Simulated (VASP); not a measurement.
Here is a VASP 6.6.1 calculation.

File INCAR:

```
ALGO     = Normal         # electronic algorithm
EDIFF    = 1E-8           # SCF threshold, eV
ENCUT    = 520            # plane-wave cutoff, eV
GGA      = CA             # functional
IBRION   = 8              # ionic algorithm
ISIF     = 2              # what is computed and relaxed
ISMEAR   = -1             # smearing method
LASPH    = True           # aspherical terms in the spheres
LCHARG   = False          # write CHGCAR
LREAL    = False          # projectors in reciprocal space
LWAVE    = False          # write WAVECAR
NELM     = 80             # most SCF steps
NSW      = 1              # ionic steps
PREC     = Accurate       # precision mode
SIGMA    = 0.15           # smearing width, eV
```

Contents of KPOINTS:

```
k-points
0
Gamma
  18 18 10
```

POSCAR

```
Ni2H
1.0
    2.4908983360      0.0000000000      0.0000000000
   -1.2454491680      2.1571812373      0.0000000000
    0.0000000000      0.0000000000      4.1176966994
Ni H
2 1
Direct
    0.3333333333      0.6666666667      0.2595512630
    0.6666666667      0.3333333333      0.7404487370
    0.0000000000      0.0000000000      0.0000000000
```

Potentials or basis: VASP PAW LDA potentials, release 64 (Ni, H).

Command:

```sh
$ cat potpaw_LDA.64/Ni/POTCAR potpaw_LDA.64/H/POTCAR > POTCAR
$ mpirun -np 1 vasp_std > vasp.out
```

(1) Estimate the highest phonon frequency at Γ.

Answers

(1) 821 cm⁻¹.

Run time: the LDA phonon run behind this took 23 min of wall time on one MPI rank of Intel Xeon 8259CL. The host was shared with other jobs, which can slow a run.
